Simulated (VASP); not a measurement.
# Ga (I4/mmm) in VASP: further runs

Aim: see how the results for Ga move with the level of theory and the settings. Levels: PBEsol, RPBE+D4, LDA. Tasks: elastic constants.

Program: VASP 6.6.1. These are calculated values, not measurements. Logs are shortened: lines on timing, memory, paths and dates and some standing lists are left out, and cuts for length are marked.

## (1) The cell of the first run

The structure is tetragonal, space group I4/mmm (No. 139). Conventional cell: a = 2.769 Å, b = 2.769 Å, c = 4.622 Å, α = 90.00°, β = 90.00°, γ = 90.00°. Ga (site symmetry 4/mmm) has 12 Ga at 2.77 to 3.03 Å within 3.6 Å.

## (2) Elastic constants, PBEsol

File INCAR:

```
ALGO = Fast
EDIFF = 1E-8
ENCUT = 600
GGA = PS
IBRION = 6
ISIF = 3
ISMEAR = -1
LASPH = T
LCHARG = F
LREAL = F
LWAVE = F
NBANDS = 12
NELM = 60
NFREE = 2
NSW = 1
POTIM = 0.015
PREC = Accurate
SIGMA = 0.05
```

File KPOINTS:

```
k-points
0
Gamma
  12 12 12
```

File POSCAR:

```
Ga
1.0
   -1.3843987196      1.3843987196      2.3112238365
    1.3843987196     -1.3843987196      2.3112238365
    1.3843987196      1.3843987196     -2.3112238365
Ga
1
Direct
    0.0000000000      0.0000000000      0.0000000000
```

Potentials or basis: VASP PAW PBE potentials, release 64 (Ga_d).

Command:

```bash
> cat potpaw_PBE.64/Ga_d/POTCAR > POTCAR
> mpirun -np 1 vasp_std > vasp.out
```

OUTCAR:

```text
EDIFF = 1E-8
   ENCUT = 600
   GGA = PS
   IBRION = 6
   ISIF = 3
   ISMEAR = -1
   LASPH = T
   LREAL = F
   NELM = 60
   NFREE = 2
   NSW = 1
   POTIM = 0.015
   PREC = Accurate

 ion  position               nearest neighbor table
   1  0.000  0.000  0.000-

  LATTYP: Found a body centered tetragonal cell.
 ALAT       =     2.7687974392
 C/A-ratio  =     1.6694784557

  Lattice vectors:

 A1 = (  -1.3843987196,   1.3843987196,   2.3112238365)
 A2 = (   1.3843987196,  -1.3843987196,   2.3112238365)
 A3 = (   1.3843987196,   1.3843987196,  -2.3112238365)

Analysis of symmetry for initial positions (statically):
=====================================================================
 Subroutine PRICEL returns:
 Original cell was already a primitive cell.

 Routine SETGRP: Setting up the symmetry group for a
 body centered tetragonal supercell.

 Subroutine GETGRP returns: Found 16 space group operations
 (whereof 16 operations were pure point group operations)
 out of a pool of 16 trial point group operations.

The static configuration has the point symmetry D_4h.

Analysis of symmetry for dynamics (positions and initial velocities):
=====================================================================
 Subroutine PRICEL returns:
 Original cell was already a primitive cell.

 Routine SETGRP: Setting up the symmetry group for a
 body centered tetragonal supercell.

 Subroutine GETGRP returns: Found 16 space group operations
 (whereof 16 operations were pure point group operations)
 out of a pool of 16 trial point group operations.

The dynamic configuration has the point symmetry D_4h.

 Subroutine INISYM returns: Found 16 space group operations
 (whereof 16 operations are pure point group operations),
 and found     1 'primitive' translations

----------------------------------------------------------------------------------------

                                     Primitive cell

  volume of cell :      17.7184

  direct lattice vectors                    reciprocal lattice vectors
    -1.384398720  1.384398720  2.311223836     0.000000000  0.361167627  0.216335602
     1.384398720 -1.384398720  2.311223836     0.361167627  0.000000000  0.216335602
     1.384398720  1.384398720 -2.311223836     0.361167627  0.361167627  0.000000000

  length of vectors
     3.029005654  3.029005654  3.029005654     0.421002550  0.421002550  0.510768156

  position of ions in fractional coordinates (direct lattice)
     0.000000000  0.000000000  0.000000000

  ion indices of the primitive-cell ions
   primitive index   ion index
                 1           1

----------------------------------------------------------------------------------------

 KPOINTS: k-points

Automatic generation of k-mesh.
 Grid dimensions read from file:
 generate k-points for:   12   12   12

 Generating k-lattice:

  Cartesian coordinates                     Fractional coordinates (reciprocal lattice)
     0.000000000  0.030097302  0.018027967     0.083333333  0.000000000 -0.000000000
     0.030097302  0.000000000  0.018027967     0.000000000  0.083333333 -0.000000000
[... 98 lines left out ...]

 number of electron      12.9999997 magnetization

 Free energy of the ion-electron system (eV)
  ---------------------------------------------------
  ext. energy  EPLUGINS =         0.00000000
  ---------------------------------------------------
  free energy    TOTEN  =        -3.33423281 eV

  energy without entropy =       -3.33042294  energy(sigma->0) =       -3.33232788

------------------------ aborting loop because EDIFF is reached ----------------------------------------

  FORCE on cell =-STRESS in cart. coord.  units (eV):
  Direction    XX          YY          ZZ          XY          YZ          ZX
  --------------------------------------------------------------------------------------
  -------------------------------------------------------------------------------------
  Total       -0.0550285     -0.0550285      0.1352414      0.0000000      0.0000000      0.0000000
  in kB       -4.9759246     -4.9759246     12.2291412      0.0000000      0.0000000      0.0000000
  external PRESSURE =       0.7590973 kB  Pullay stress =       0.0000000 kB
[... 86 lines left out ...]
  FREE ENERGIE OF THE ION-ELECTRON SYSTEM (eV)
  ---------------------------------------------------
  free  energy   TOTEN  =        -3.3343966849 eV

  energy  without entropy=       -3.3313134999  energy(sigma->0) =       -3.33285509

[... ionic steps 4 to 14 ...]

--------------------------------------- Ionic step       15  -------------------------------------------

 number of electron      12.9999998 magnetization

------------------------ aborting loop because EDIFF is reached ----------------------------------------
[... 65 lines left out ...]
--------------------------------------- Ionic step       17  -------------------------------------------

 number of electron      12.9999998 magnetization

 Free energy of the ion-electron system (eV)
  ---------------------------------------------------
  ext. energy  EPLUGINS =         0.00000000
  ---------------------------------------------------
  free energy    TOTEN  =        -3.33423475 eV

  energy without entropy =       -3.33042489  energy(sigma->0) =       -3.33232982

 E-fermi :   6.0364     XC(G=0): -11.4670

 val. band max:        5.9649450450   @ k =  -0.3333   0.3333   0.2500
 cond. band min:       6.0404743475   @ k =   0.3333   0.2500  -0.0000
 fundamental gap:      0.0755293025
 Fermi energy:         6.0364166729

 k-point     1 :       0.0000    0.0000    0.0000
  band No.  band energies     occupation
      1      -9.0449      2.00000
      2      -8.8842      2.00000
      3      -8.8481      2.00000
      4      -8.8481      2.00000
      5      -8.6839      2.00000
      6      -5.5505      2.00000
      7      18.6671      0.00000
      8      18.9795      0.00000
      9      18.9798      0.00000
     10      22.3687      0.00000
     11      22.5876      0.00000
     12      23.3003      0.00000
[... 331 lines left out ...]
 k-point    24 :      -0.4167    0.1667    0.0000
  band No.  band energies     occupation
      1      -8.9827      2.00000
      2      -8.9044      2.00000
      3      -8.8461      2.00000
      4      -8.7656      2.00000
      5      -8.6527      2.00000
      6      -0.9912      2.00000
      7       6.0410      0.95465
      8      12.6570      0.00000
      9      15.0619      0.00000
     10      17.4289      0.00000
     11      21.1215      0.00000
     12      23.6717      0.00000

 [... further k-points ...]
[... 5 lines left out ...]
  --------------------------------------------------------------------------------------
  -------------------------------------------------------------------------------------
  Total       -0.0529219     -0.0529219      0.1372701      0.0000000      0.0000000      0.0000000
  in kB       -4.7854394     -4.7854394     12.4125785      0.0000000      0.0000000      0.0000000
  external PRESSURE =       0.9472332 kB  Pullay stress =       0.0000000 kB
[... 16 lines left out ...]
  FREE ENERGIE OF THE ION-ELECTRON SYSTEM (eV)
  ---------------------------------------------------
  free  energy   TOTEN  =        -3.3342347514 eV

  energy  without entropy=       -3.3304248872  energy(sigma->0) =       -3.33232982

 INTERNAL STRAIN TENSORS FROM STRAINED CELLS
 ============================================

 INTERNAL STRAIN TENSOR FOR ION    1 for displacements in x,y,z  (eV/Angst):
          X           Y           Z          XY          YZ          ZX
  --------------------------------------------------------------------------------
  x     0.00000     0.00000     0.00000     0.00000     0.00000    -0.00000
  y     0.00000     0.00000     0.00000     0.00000    -0.00000     0.00000
  z    -0.00000     0.00000    -0.00000     0.00000    -0.00000     0.00000

 INTERNAL STRAIN TENSORS FROM DISPLACED ATOMS
 ============================================

 INTERNAL STRAIN TENSOR FOR ION    1 for displacements in x,y,z  (eV/Angst):
          X           Y           Z          XY          YZ          ZX
  --------------------------------------------------------------------------------
  x     0.00000     0.00000     0.00000     0.00000     0.00000     0.00000
  y     0.00000     0.00000     0.00000     0.00000     0.00000     0.00000
  z     0.00000     0.00000     0.00000     0.00000     0.00000     0.00000

 Eigenvectors and eigenvalues of the dynamical matrix
 ----------------------------------------------------

   1 f  =    0.000000 THz     0.000000 2PiTHz    0.000000 cm-1     0.000000 meV
             X         Y         Z           dx          dy          dz
      0.000000  0.000000  0.000000     0.000000    1.000000    0.000000

   2 f  =    0.000000 THz     0.000000 2PiTHz    0.000000 cm-1     0.000000 meV
             X         Y         Z           dx          dy          dz
      0.000000  0.000000  0.000000     1.000000    0.000000    0.000000

   3 f/i=    0.000000 THz     0.000000 2PiTHz    0.000000 cm-1     0.000000 meV
             X         Y         Z           dx          dy          dz
      0.000000  0.000000  0.000000     0.000000    0.000000    1.000000

--------------------------------------------------------------------------------------------------------

 ELASTIC MODULI CONTR FROM IONIC RELAXATION (kBar)
 Direction    XX          YY          ZZ          XY          YZ          ZX
 --------------------------------------------------------------------------------
 XX           0.0000      0.0000      0.0000      0.0000      0.0000      0.0000
 YY           0.0000      0.0000      0.0000      0.0000      0.0000      0.0000
 ZZ           0.0000      0.0000      0.0000      0.0000      0.0000      0.0000
 XY           0.0000      0.0000      0.0000      0.0000      0.0000      0.0000
 YZ           0.0000      0.0000      0.0000      0.0000      0.0000      0.0000
 ZX           0.0000      0.0000      0.0000      0.0000      0.0000      0.0000
 --------------------------------------------------------------------------------

 TOTAL ELASTIC MODULI (kBar)
 Direction    XX          YY          ZZ          XY          YZ          ZX
 --------------------------------------------------------------------------------
 XX         407.7741   1078.4457    444.8399      0.0000     -0.0000      0.0000
 YY        1078.4457    407.7741    444.8399      0.0000      0.0000     -0.0000
 ZZ         444.8399    444.8399    802.3003      0.0000      0.0000     -0.0000
 XY           0.0000      0.0000      0.0000   -188.2677      0.0000      0.0000
 YZ          -0.0000      0.0000      0.0000      0.0000   -159.0883      0.0000
 ZX           0.0000     -0.0000     -0.0000      0.0000      0.0000   -159.0884
 --------------------------------------------------------------------------------
```

Wall time 5 min (1 thread of Intel Xeon 6975P-C (Granite Rapids), shared host); peak memory 0.33 GiB.

Results:

```
Voigt bulk modulus : 62 GPa
```

Elastic tensor in Voigt notation (GPa, in the Cartesian axes of the cell as first typed):
```
 40 107  45   0   0   0
107  40  45   0   0   0
 45  45  81   0   0   0
  0   0   0 -16   0   0
  0   0   0   0 -16   0
  0   0   0   0   0 -19
```

Clamped-ion elastic tensor (GPa):
```
 40 107  45   0   0   0
107  40  45   0   0   0
 45  45  81   0   0   0
  0   0   0 -16   0   0
  0   0   0   0 -16   0
  0   0   0   0   0 -19
```

Pressure term: the pressures along x, y and z are −0.50, −0.50 and 1.2 GPa, from OUTCAR's first "in kB" line. VASP's IBRION = 6 tables leave the pressure out of the nine constants of the upper-left block (C11, C12, …, C33). This is a convention, and it matters only for a stressed cell: the moduli and the test of stability need the slopes of stress against strain, which include it. So each of those nine had the mean of the pressures along its two axes added, and the others, such as C44, are unchanged. For a stress that isn't hydrostatic this is approximate, and the constants may still be off by about 1.7 GPa. That makes C11 40 GPa in place of 41. The table in the OUTCAR excerpt is as VASP printed it.

Caveat: the elastic tensor has a negative eigenvalue, so either the cell is unstable as it stands or the mesh is too thin; the PAW data sets were made with another functional, which shifts forces and pressure a little.

## (3) Elastic constants, RPBE+D4

File INCAR:

```
PREC = Accurate
ENCUT = 500
EDIFF = 1E-8
ISMEAR = 1
SIGMA = 0.01
LREAL = False
LASPH = True
NELM = 120
ALGO = Normal
ISIF = 3
LWAVE = False
LCHARG = False
GGA = RP
IVDW = 13
IBRION = 6
NFREE = 2
POTIM = 0.015
NSW = 1
GGA_COMPAT = False
```

File KPOINTS:

```
Automatic mesh
0
Gamma
  10 10 10
```

File POSCAR:

```
Ga
1.0
   -1.3843987200      1.3843987200      2.3112238350
    1.3843987200     -1.3843987200      2.3112238350
    1.3843987200      1.3843987200     -2.3112238350
Ga
1
Direct
    0.0000000000      0.0000000000      0.0000000000
```

Potentials or basis: VASP PAW PBE potentials, release 64 (Ga_d).

Command:

```bash
> cat potpaw_PBE.64/Ga_d/POTCAR > POTCAR
> mpirun -np 1 vasp_std > vasp.out
```

Wall time 2 min (1 thread of Intel Xeon 6975P-C (Granite Rapids), shared host); peak memory 0.22 GiB.

The run converged. Its results:

| Property | Result |
| --- | --- |
| Voigt bulk modulus | 56 GPa |
| Dispersion energy per atom | -0.935 eV |

Elastic tensor in Voigt notation (GPa, in the Cartesian axes of the cell as first typed):
```
100  71  17   0   0   0
 71 100  17   0   0   0
 17  17  96   0   0   0
  0   0   0 -11   0   0
  0   0   0   0 -11   0
  0   0   0   0   0   4
```

Clamped-ion elastic tensor (GPa):
```
100  71  17   0   0   0
 71 100  17   0   0   0
 17  17  96   0   0   0
  0   0   0 -11   0   0
  0   0   0   0 -11   0
  0   0   0   0   0   4
```

Pressure term: here the pressures along x, y and z are −0.18, −0.18 and −5.4 GPa, so each of the nine constants of the upper-left block (C11, C12, …, C33) had the mean of the pressures along its two axes added. For a stress that isn't hydrostatic this is approximate, and the constants may still be off by about 5.2 GPa.

Caveat: the cell is under stress, which shifts elastic constants; the elastic tensor has a negative eigenvalue, so either the cell is unstable as it stands or the mesh is too thin; the PAW data sets were made with another functional, which shifts forces and pressure a little.

[end of part 1 of 2]
